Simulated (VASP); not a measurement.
# Al2Cu (I4/mcm) in VASP: single point with PBE

Aim: the single point of Al2Cu with PBE.

Everything below comes from runs of VASP 6.6.1. Logs are shortened: lines on timing, memory, paths and dates and some standing lists are left out, and cuts for length are marked.

## Step 1: The cell of the first run

It takes space group I4/mcm (No. 140, tetragonal). Conventional cell: a = 6.060 Å, b = 6.060 Å, c = 4.873 Å, α = 90.00°, β = 90.00°, γ = 90.00°. Al (site symmetry m2m) has 4 Cu at 2.59 Å and 11 Al at 2.71 to 3.23 Å within 3.4 Å. Within 3.2 Å of Cu (site symmetry 422) lie 2 Cu at 2.44 Å and 8 Al at 2.59 Å.

## Step 2: Single point, PBE

INCAR

```
PREC = Accurate
ENCUT = 600
EDIFF = 1E-6
ISMEAR = 1
SIGMA = 0.2
LREAL = False
LASPH = True
NELM = 120
ALGO = Normal
ISIF = 2
LWAVE = False
LCHARG = False
GGA = PE
NBANDS = 26
GGA_COMPAT = False
```

KPOINTS

```
regular mesh
0
Gamma
  12 12 12
```

POSCAR

```
Al2Cu
1.0
   -3.0299353190      3.0299353190      2.4367451670
    3.0299353190     -3.0299353190      2.4367451670
    3.0299353190      3.0299353190     -2.4367451670
Al Cu
4 2
Direct
    0.6582717141      0.1582717141      0.8165434282
    0.1582717141      0.3417282859      0.5000000000
    0.3417282859      0.8417282859      0.1834565718
    0.8417282859      0.6582717141      0.5000000000
    0.2500000000      0.2500000000      0.0000000000
    0.7500000000      0.7500000000      0.0000000000
```

Potentials or basis: VASP PAW PBE potentials, release 64 (Al, Cu).

Run with:

```bash
$ cat potpaw_PBE.64/Al/POTCAR potpaw_PBE.64/Cu/POTCAR > POTCAR
$ mpirun -np 1 vasp_std > vasp.out
```

OUTCAR:

```text
PREC = Accurate
   ENCUT = 600
   EDIFF = 1E-6
   ISMEAR = 1
   LREAL = False
   LASPH = True
   NELM = 120
   ISIF = 2
   GGA = PE

 ion  position               nearest neighbor table
   1  0.658  0.158  0.817-   5 2.59   6 2.59   5 2.59   6 2.59   3 2.71   3 2.90   3 2.90   4 3.10
                             2 3.10   2 3.10   4 3.10   4 3.23   2 3.23   2 3.23   4 3.23
   2  0.158  0.342  0.500-   6 2.59   5 2.59   5 2.59   6 2.59   4 2.71   4 2.90   4 2.90   3 3.10
                             1 3.10   1 3.10   3 3.10   1 3.23   3 3.23   1 3.23   3 3.23
   3  0.342  0.842  0.183-   5 2.59   6 2.59   5 2.59   6 2.59   1 2.71   1 2.90   1 2.90   2 3.10
                             4 3.10   4 3.10   2 3.10   4 3.23   2 3.23   4 3.23   2 3.23
   4  0.842  0.658  0.500-   5 2.59   6 2.59   6 2.59   5 2.59   2 2.71   2 2.90   2 2.90   3 3.10
                             1 3.10   1 3.10   3 3.10   1 3.23   3 3.23   3 3.23   1 3.23
   5  0.250  0.250  0.000-   6 2.44   6 2.44   4 2.59   2 2.59   4 2.59   2 2.59   1 2.59   3 2.59
                             3 2.59   1 2.59
   6  0.750  0.750  0.000-   5 2.44   5 2.44   2 2.59   4 2.59   2 2.59   4 2.59   3 2.59   1 2.59
                             1 2.59   3 2.59

  LATTYP: Found a body centered tetragonal cell.
 ALAT       =     6.0598706380
 C/A-ratio  =     0.8042234934

  Lattice vectors:

 A1 = (  -3.0299353190,   3.0299353190,   2.4367451670)
 A2 = (   3.0299353190,  -3.0299353190,   2.4367451670)
 A3 = (   3.0299353190,   3.0299353190,  -2.4367451670)

Analysis of symmetry for initial positions (statically):
=====================================================================
 Subroutine PRICEL returns:
 Original cell was already a primitive cell.

 Routine SETGRP: Setting up the symmetry group for a
 body centered tetragonal supercell.

 Subroutine GETGRP returns: Found 16 space group operations
 (whereof  8 operations were pure point group operations)
 out of a pool of 16 trial point group operations.

The static configuration has the point symmetry C_4h.
 The point group associated with its full space group is D_4h.

Analysis of symmetry for dynamics (positions and initial velocities):
=====================================================================
 Subroutine PRICEL returns:
 Original cell was already a primitive cell.

 Routine SETGRP: Setting up the symmetry group for a
 body centered tetragonal supercell.

 Subroutine GETGRP returns: Found 16 space group operations
 (whereof  8 operations were pure point group operations)
 out of a pool of 16 trial point group operations.

The dynamic configuration has the point symmetry C_4h.
 The point group associated with its full space group is D_4h.

[... 107 lines left out ...]
   LREAL  =      F    real-space projection
   EDIFFG = 0.1E-04   stopping-criterion for IOM
   NSW    =      0    number of steps for IOM
   IBRION =     -1    ionic relax: 0-MD 1-quasi-New 2-CG
   NFREE  =      0    steps in history (QN), initial steepest desc. (CG)
   ISIF   =      2    stress and relaxation
   ISYM   =      2    0-nonsym 1-usesym 2-fastsym
   POTIM  = 0.5000    time-step for ionic-motion
   TEBEG  =    0.0;   TEEND  =   0.0 temperature during run
   PSTRESS=    0.0 pullay stress
   NELECT =      34.0000    total number of electrons
   NUPDOWN=      -1.0000    fix difference up-down
   EMIN   =  10.00;   EMAX   =-10.00  energy-range for DOS
   EFERMI =   0.00;   METHOD = LEGACY
   ISMEAR =     1;   SIGMA  =   0.20  broadening in eV -4-tet -1-fermi 0-gaus
   EFERMI_NEDOS =   21; number of points for ismear=-14 and -15
   IALGO  =     38    algorithm
   IMIX   =      4    mixing-type and parameters
     AMIX     =   0.40;   BMIX     =  1.00
     AMIX_MAG =   1.60;   BMIX_MAG =  1.00
  volume/ion in A,a.u.               =      14.91       100.64
  Fermi-wavevector in a.u.,A,eV,Ry     =   1.185738  2.240721 19.129457  1.405975
  Thomas-Fermi vector in A             =   2.321926
   LORBIT       =      0    0 simple, 1 ext, 2 COOP (PROOUT), +10 PAW based schemes
   GGA     = PE    functional components
   LHFCALC =     F    Hartree Fock is set to
   AEXX    =    0.0000 exact exchange contribution
   IVDW    =     0    specifies the selected vdW correction
   LEPSILON=     F    determine dielectric tensor
   LRPA    =     F    only Hartree local field effects (RPA)
 non-spin polarized calculation
 Methfessel and Paxton  Order N= 1 SIGMA  =   0.20
  energy-cutoff  :      600.00
  volume of cell :       89.48
 maximum number of plane-waves:      3018
   NGX = 19   NGY = 19   NGZ = 19

 number of electron      33.9999978 magnetization

 Free energy of the ion-electron system (eV)
  ---------------------------------------------------
  ext. energy  EPLUGINS =         0.00000000
  ---------------------------------------------------
  free energy    TOTEN  =       -23.37776470 eV

  energy without entropy =      -23.37799588  energy(sigma->0) =      -23.37784176

 E-fermi :   7.9451     XC(G=0): -10.8538

 val. band max:        7.9356582690   @ k =   0.2500   0.0833  -0.0000
 cond. band min:       7.9475968389   @ k =  -0.2500   0.5000   0.0833
 fundamental gap:      0.0119385700
 Fermi energy:         7.9450642138

 k-point     1 :       0.0000    0.0000    0.0000
  band No.  band energies     occupation
      1      -2.7753      2.00000
      2       2.6689      2.00000
      3       2.8789      2.00000
      4       2.8789      2.00000
      5       2.9047      2.00000
      6       3.7857      2.00000
[... 685 lines left out ...]
     25      13.7990      0.00000
     26      15.1597      0.00000

 [... further k-points ...]
[... 5 lines left out ...]
  --------------------------------------------------------------------------------------
  -------------------------------------------------------------------------------------
  Total        0.0877014      0.0877014      0.1184684      0.0000000     -0.0000000      0.0000000
  in kB        1.5702914      1.5702914      2.1211746      0.0000000     -0.0000000      0.0000000
  external PRESSURE =       1.7539191 kB  Pullay stress =       0.0000000 kB

 VOLUME and BASIS-vectors are now :
 -----------------------------------------------------------------------------
  energy-cutoff  :      600.00
  volume of cell :       89.48
      direct lattice vectors                 reciprocal lattice vectors
    -3.029935319  3.029935319  2.436745167     0.000000000  0.165020024  0.205191748
     3.029935319 -3.029935319  2.436745167     0.165020024  0.000000000  0.205191748
     3.029935319  3.029935319 -2.436745167     0.165020024  0.165020024  0.000000000

 POSITION                                       TOTAL-FORCE (eV/Angst)
 -----------------------------------------------------------------------------------
      0.95911      3.98904      0.00000        -0.002770     -0.002770     -0.000000
      2.07083      0.95911      0.00000         0.002770     -0.002770     -0.000000
      2.07083     -0.95911      2.43675         0.002770      0.002770      0.000000
      0.95911      2.07083      2.43675        -0.002770      0.002770      0.000000
      0.00000      0.00000      1.21837        -0.000000     -0.000000     -0.000000
      0.00000      0.00000      3.65512        -0.000000     -0.000000     -0.000000
 -----------------------------------------------------------------------------------
    total drift:                               -0.000000     -0.000000      0.000000

  FREE ENERGIE OF THE ION-ELECTRON SYSTEM (eV)
  ---------------------------------------------------
  free  energy   TOTEN  =       -23.3777646984 eV

  energy  without entropy=      -23.3779958821  energy(sigma->0) =      -23.37784176
```

It took 11 min on 1 thread of Oxide Virtual Turin-like, shared host; peak memory 0.49 GiB.

What came out:

```
Free energy            : -23.3778 eV
Pressure               : 0.2 GPa
Largest force          : 0.004 eV/Å
Band gap on the k mesh : zero (bands 17 and 18 overlap by 4.34 eV)
```

Forces in eV/Å, atoms in the order of the input:
```
Al  -0.003 -0.003  0.000
Al   0.003 -0.003  0.000
Al   0.003  0.003  0.000
Al  -0.003  0.003  0.000
Cu   0.000  0.000  0.000
Cu   0.000  0.000  0.000
```
